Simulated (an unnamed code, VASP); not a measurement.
# SrLaMg6: VASP beside the unnamed code

```
La Sr Mg
1.0
     5.39283    0.00000    0.00000
     0.00000    3.72498    5.80026
     0.00000   -3.72498    5.80026
La Sr Mg
1 1 6
Cartesian
  2.7668 -0.0058 9.8273
  2.7421 0.0375 3.8730
  -0.0194 0.0164 1.7076
  0.0244 0.0081 7.6412
  0.0160 1.8871 4.9376
  -0.0317 -1.9344 4.8550
  2.7141 1.8089 6.7355
  2.7355 -1.8778 6.7559
```

Change from the starting cell: atoms moved at random, drawn with an rms of 0.05 Å.

Alike in both runs: task single point; functional PBE; k mesh 5 × 5 × 5; occupations fermi-dirac, width 0.05 eV; no spin polarisation.

```csv
,VASP,unnamed code
version,VASP 6.6.1,unnamed code
potentials or method,"VASP PAW PBE potentials, release 64 (La, Sr_sv, Mg)",unnamed-code PAW
plane-wave cutoff (eV),520,420
valence electrons in the cell,33,81
```

VASP gave:

| Item | Value |
| --- | --- |
| gap on the k mesh at the Fermi level (eV) | none |
| pressure (GPa) | 0.0 |
| traceless stress, the component that is largest in VASP (GPa) | 0.10 |
| rms of the force components (eV/Å) | 0.145 |

What did the unnamed code give for the same quantities?

gap on the k mesh at the Fermi level (eV): none; pressure (GPa): 0.1; traceless stress, the component that is largest in VASP (GPa): 0.10; rms of the force components (eV/Å): 0.145.

Atom by atom the forces differ by 0.002 eV/Å (rms over components). A gap of «none» marks a metal or a gap that the smearing closes. With one functional, cell and mesh, what is left measures potentials, basis and numerics. VASP's potentials hold 33 valence electrons a cell and the unnamed code's 81, so a difference there can come from the potentials and not from the codes.

Neither program's run includes spin-orbit coupling.

How long it took:

- unnamed code: 23 s of wall time on 4 threads of an Arm Neoverse V1, started by `dft run input.yaml --threads 4 --pin off --max-ram 10240MiB --backend cpu --events-out ev --progress --plain --runs-dir out`.

Each time is that of a single run on a host shared with other jobs, which can slow it. A run may also have computed things that aren't shown. The unnamed code was a development build.
